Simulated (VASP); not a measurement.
**TaAl4: single point with PBEsol+U**

TaAl4:

```
Ta Al
1.0
     5.07562    0.00000    0.00000
     0.00000    5.07562    0.00000
     0.00000    0.00000    5.07562
Ta Al
1 4
Direct
  0.50000 0.50000 0.50000
  0.00000 0.50000 0.50000
  0.50000 0.00000 0.50000
  0.50000 0.50000 0.00000
  0.00000 0.00000 0.00000
```

| Quantity | Value |
| --- | --- |
| Program | VASP 6.6.1 |
| Task | single point |
| Functional | PBEsol |
| Potentials or basis | VASP PAW PBE potentials, release 64 (Ta_pv, Al) |
| Cutoff | 500 eV |
| k mesh | 8 × 8 × 8 |
| Occupations | gaussian, width 0.1 eV |
| Spin | no spin polarisation |
| Hubbard terms | Ta d U = 2.0 eV |

```json
{
  "Pressure": "-0.8 GPa",
  "Band gap on the k mesh": "zero (an odd number of electrons rules out a gap without spin polarisation)"
}
```

Levels at points of the mesh, in eV from the Fermi level:
| k point | band 9 | band 10 | band 11 | band 12 | band 13 | band 14 | band 15 | band 16 |
| --- | --- | --- | --- | --- | --- | --- | --- | --- |
| (0.00, 0.00, 0.00) | -1.08 | -1.08 | 0.64 | 0.64 | 0.64 | 3.35 | 3.35 | 3.50 |
| (0.50, 0.00, 0.00) | -0.87 | -0.87 | 0.15 | 0.15 | 0.74 | 1.49 | 1.60 | 2.87 |
| (0.50, 0.50, 0.00) | -0.65 | -0.42 | -0.42 | 0.01 | 1.31 | 1.44 | 1.44 | 1.74 |
| (0.50, 0.50, 0.50) | -2.48 | -2.48 | -2.48 | -0.61 | -0.61 | 2.79 | 2.79 | 2.79 |

Eigenvalues of the final occupation matrices:
```tsv
site	spin	trace	eigenvalues
site 1 d	1	1.30	0.17 0.17 0.17 0.39 0.39
site 1 d	2	1.30	0.17 0.17 0.17 0.39 0.39
```

Wall time 2.7 min on 1 thread of Intel Xeon 8481C, with other jobs on the host, peak memory 0.28 GiB.

Caveat: the PAW data sets were made with another functional, which shifts forces and pressure a little; spin-orbit coupling is left out, which moves the levels of the heavy elements; U without spin polarisation on a metal has little footing; the U is typed as a test and isn't derived for this compound.
